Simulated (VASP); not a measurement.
**NaSnI3: single point with r2SCAN**

The system is NaSnI3.

```
Na Sn I
1.0
     6.20154    0.00000    0.00000
     0.00000    6.20154    0.00000
     0.00000    0.00000    6.13952
Na Sn I
1 1 3
Direct
  0.00000 0.00000 0.00000
  0.50000 0.50000 0.50000
  0.50000 0.50000 0.00000
  0.50000 0.00000 0.50000
  0.00000 0.50000 0.50000
```

This cell differs from its parent crystal: uniaxial z strain -1.0%.

```
Program                : VASP 6.6.1
Task                   : single point
Functional             : r2SCAN
Potentials or basis    : VASP PAW PBE potentials, release 64 (Na_pv, Sn_d, I)
Cutoff                 : 520 eV
k mesh                 : 4 × 4 × 4
Occupations            : gaussian, width 0.01 eV
Spin                   : no spin polarisation
Dipole correction      : no
Further INCAR settings : ALGO = Normal; EDIFF = 1e-07; NBANDS = 29
```

```yaml
Pressure: 0.2 GPa
Band_gap_on_the_k_mesh: 0.34 eV
```

Stress tensor (GPa, compression positive):
```
0.04 0.00 0.00
0.00 0.04 0.00
0.00 0.00 0.43
```

Levels at points of the mesh, in eV from the valence-band top:
```
           k point  band 19  band 20  band 21  band 22  band 23  band 24
(0.00, 0.00, 0.00)    -2.64    -2.63    -2.63     1.05     4.18     4.20
(0.50, 0.00, 0.00)    -2.65    -2.64    -1.84     0.98     2.52     3.03
(0.50, 0.50, 0.00)    -2.93    -2.11    -0.93     0.78     0.78     2.44
(0.00, 0.00, 0.50)    -2.65    -2.65    -1.75     1.01     2.56     3.01
(0.50, 0.00, 0.50)    -2.93    -2.08    -0.86     0.75     0.81     2.41
(0.50, 0.50, 0.50)    -2.08    -2.08     0.00     0.34     0.34     0.41
```

Wall time 13 min on 1 thread of Oxide Virtual Turin-like Processor, on a shared host, peak memory 0.41 GiB.

Caveat: the cell differs from its parent crystal (uniaxial z strain -1.0%); semilocal functionals underestimate gaps, and a narrow one can read as zero; the PAW data sets were made with another functional, which shifts forces and pressure a little; spin-orbit coupling is left out, which moves the levels of the heavy elements. A k mesh can miss the band edges.
